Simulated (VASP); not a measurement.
A run of VASP 6.6.1 is set up as follows.

File INCAR:

```
ALGO = Normal
EDIFF = 1E-6
ENCUT = 500
GGA_COMPAT = False
ISIF = 2
ISMEAR = 0
LASPH = True
LCHARG = True
LELF = True
LREAL = False
LVHAR = True
LWAVE = False
NBANDS = 17
NELM = 120
PREC = Accurate
SIGMA = 0.01
```

Contents of KPOINTS:

```
k-points
0
Gamma
  10 10 10
```

Contents of POSCAR:

```
SnTe
1.0
    0.0000000000      3.1179263808      3.1179263808
    3.1179263808      0.0000000000      3.1179263808
    3.1179263808      3.1179263808      0.0000000000
Sn Te
1 1
Direct
    0.0000000000      0.0000000000      0.0000000000
    0.5000000000      0.5000000000      0.5000000000
```

Potentials or basis: VASP PAW LDA potentials, release 64 (Sn_d, Te).

The run is started by

```bash
$ cat potpaw_LDA.64/Sn_d/POTCAR potpaw_LDA.64/Te/POTCAR > POTCAR
$ mpirun -np 1 vasp_std > vasp.out
```

Question: Estimate the band gap on the k mesh.

Answer: 0.21 eV.

Question: What does it give for the pressure?

Answer: 0.0 GPa.

Caveat: semilocal functionals underestimate gaps, and a narrow one can read as zero; spin-orbit coupling is left out, which moves the levels of the heavy elements. A k mesh can miss the band edges.

The LDA single point behind this (2 atoms in its input) needed 38 s of wall time on one MPI rank of Intel Xeon 8481C. The host was shared with other jobs.
